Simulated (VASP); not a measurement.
Crystal: W.

```
CELL_PARAMETERS angstrom
-1.58516 1.58516 1.58516
1.58516 -1.58516 1.58516
1.58516 1.58516 -1.58516
ATOMIC_POSITIONS crystal
W 0.00000 0.00000 0.00000
```

Base run:

| Quantity | Value |
| --- | --- |
| Program | VASP 6.6.1 |
| Functional | r2SCAN |
| Potentials or basis | VASP PAW PBE potentials, release 64 (W_sv) |
| Cutoff | 550 eV |
| k mesh | 10 × 10 × 10 |
| Occupations | fermi-dirac, width 0.1 eV |
| Spin | no spin polarisation |

Its results: band gap on the k mesh zero (bands 7 and 8 overlap by 6.57 eV); pressure 0.9 GPa.

**Question.** The run is repeated on the same cell with these changes: functional from r2SCAN to LDA; potentials or basis from VASP PAW PBE potentials, release 64 (W_sv) to VASP PAW LDA potentials, release 64 (W_sv); cutoff from 550 eV to 500 eV. What comes out?

**Answer.** Band gap on the k mesh zero (bands 7 and 8 overlap by 6.36 eV); pressure -8.3 GPa.

Caveats: spin-orbit coupling is left out, which moves the levels of the heavy elements; the PAW data sets were made with another functional, which shifts forces and pressure a little (at least some runs); the cell stands under tension (at least some runs).

Wall time of the runs: LDA single point, 5.4 s on one MPI rank of AMD EPYC (Zen 3); r2SCAN single point, 32 s on one MPI rank of Intel Xeon 8481C. Launch command: `mpirun -np 1 vasp_std > vasp.out`. This isn't a like-for-like benchmark. The hosts were shared, so the times are rough.
